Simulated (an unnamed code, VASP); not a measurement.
**Two plane-wave programs on BaF2**

The input POSCAR:

```
BaF2
1.0
    0.0000000000      2.9681514024      2.9681514024
    2.9681514024      0.0000000000      2.9681514024
    2.9681514024      2.9681514024      0.0000000000
Ba F
1 2
Direct
    0.0000000000      0.0000000000      0.0000000000
    0.2500000000      0.2500000000      0.2500000000
    0.7500000000      0.7500000000      0.7500000000
```

INCAR.step1

```
ALGO = Normal ; EDIFF = 1E-5
ENCUT = 1490 ; GGA = PE
GGA_COMPAT = False ; ISMEAR = 0
LASPH = True ; LCHARG = False
LREAL = False ; LWAVE = True
NBANDS = 19 ; NELM = 120
PREC = Accurate ; SIGMA = 0.02
```

Contents of INCAR.step2:

```
ALGO = Normal ; EDIFF = 1E-6
ENCUT = 1490 ; GGA_COMPAT = False
ISIF = 2 ; ISMEAR = 0
ISTART = 1 ; LASPH = True
LCHARG = False ; LMIXTAU = True
LREAL = False ; LWAVE = False
METAGGA = R2SCAN ; NBANDS = 19
NELM = 120 ; PREC = Accurate
SIGMA = 0.02
```

File KPOINTS:

```
k-points
0
Gamma
  6 6 6
```

Input for the unnamed code:

```yaml
crystal:
  lattice:
    - [0.0, 2.9681514024, 2.9681514024]
    - [2.9681514024, 0.0, 2.9681514024]
    - [2.9681514024, 2.9681514024, 0.0]
  atoms:
    - { symbol: Ba, position: [0.0, 0.0, 0.0] }
    - { symbol: F, position: [0.25, 0.25, 0.25] }
    - { symbol: F, position: [0.75, 0.75, 0.75] }
basis:
  ecutwfc: 500
kpoints:
  mp_grid: { grid: [6, 6, 6] }
hamiltonian:
  xc: r2scan
scf:
  occupations: { method: gaussian, width: 0.02 }
output:
  forces: true
  stress: true
  eigenvalues: true
```

Alike in both runs: task single point; functional r2SCAN; k mesh 6 × 6 × 6; occupations gaussian, width 0.02 eV; no spin polarisation.

|  | VASP | unnamed code |
| --- | --- | --- |
| version | VASP 6.6.1 | unnamed code |
| potentials or method | VASP PAW PBE potentials, release 64 (Ba_sv, F_h) | scalar-relativistic, plane waves, PAW |
| plane-wave cutoff (eV) | 1490 | 500 |
| valence electrons in the cell | 24 | 24 |

VASP gave:

| Property | Result |
| --- | --- |
| gap on the k mesh at the Fermi level (eV) | 7.90 |
| least direct gap on the mesh (eV) | 8.05 |
| pressure (GPa) | 12.3 |

Question: What did the unnamed code give for the same quantities?

Answer: gap on the k mesh at the Fermi level (eV): 7.97; least direct gap on the mesh (eV): 8.14; pressure (GPa): 10.6.

VASP's potentials were made for PBE, not for r2SCAN. The functional is the same, so the differences come from potentials, cutoffs and numerics.

Spin-orbit coupling is off throughout.

How long it took:

|  | unnamed code | VASP |
| --- | --- | --- |
| wall time | 7.2 s | not given |
| run on | 1 thread | 1 core |
| processor | Intel Xeon at 2.5 GHz (Skylake/Cascade Lake) | Intel Xeon Platinum 8259CL (Skylake/Cascade Lake) |
| launch command | `dft run input.yaml --threads 1 --pin off --max-ram 2560MiB --backend cpu --events-out ev --progress --plain --runs-dir out` | `mpirun -np 1 vasp_std > vasp.out` |

Each time is that of a single run on a host shared with other jobs, which can slow it. A run may also have computed things that aren't shown. The unnamed code was a development build.
